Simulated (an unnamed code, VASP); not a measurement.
**ZrS2 in VASP and in the unnamed code**

File INCAR:

```
PREC = Accurate
ENCUT = 500
EDIFF = 1E-6
ISMEAR = 0
SIGMA = 0.01
LREAL = F
LASPH = T
NELM = 120
ALGO = Normal
ISIF = 2
LWAVE = F
LCHARG = F
GGA = PE
NBANDS = 19
GGA_COMPAT = F
```

Contents of KPOINTS:

```
Automatic mesh
0
Gamma
  4 4 2
```

The input POSCAR:

```
ZrS2
1.0
    3.6816633608     -0.0532110182      0.0284025041
   -1.8869146185      3.2730866008      0.0128185642
    0.0464722870      0.0510546242      5.9862095974
Zr S
1 2
Direct
    0.9533600000      0.9805300000      0.9904000000
    0.7143700000      0.3586300000      0.7771400000
    0.3592100000      0.6427400000      0.2451200000
```

Input for the unnamed code:

```yaml
crystal:
  lattice:
    - [3.681663360838287, -0.053211018198469746, 0.02840250408529952]
    - [-1.8869146185062236, 3.273086600840056, 0.012818564233927798]
    - [0.046472287000727336, 0.051054624215192176, 5.9862095974114125]
  atoms:
    - { symbol: Zr, position: [0.95336, 0.98053, 0.9904] }
    - { symbol: S, position: [0.71437, 0.35863, 0.77714] }
    - { symbol: S, position: [0.35921, 0.64274, 0.24512] }
basis:
  ecutwfc: 540.0
  xc_grid: 2
kpoints:
  mp_grid:
    grid: [4, 4, 2]
hamiltonian:
  xc: pbe
scf:
  convergence:
    dr2_threshold: 1.0e-09
  occupations:
    method: fixed
output:
  forces: true
  stress: true
```

Alike in both runs: task single point; functional PBE; k mesh 4 × 4 × 2; no spin polarisation.

```csv
,VASP,unnamed code
version,VASP 6.6.1,unnamed code
potentials or method,"VASP PAW PBE potentials, release 64 (Zr_sv, S), cutoff 500 eV","plane waves, PAW"
occupations,"gaussian, width 0.01 eV",fixed
valence electrons in the cell,24,24
```

```csv
,VASP,unnamed code,unnamed code less VASP
pressure (GPa),4.0,4.0,+0.03
"traceless stress, the component that is largest in VASP (GPa)",1.36,1.33,-0.026
rms of the force components (eV/Å),0.823,0.820,-0.0024
```

Atom by atom the forces differ by 0.004 eV/Å (rms over components). The unnamed code's warnings: stress scf threshold loose.

The k mesh is coarse, so the values compare programs but aren't converged.
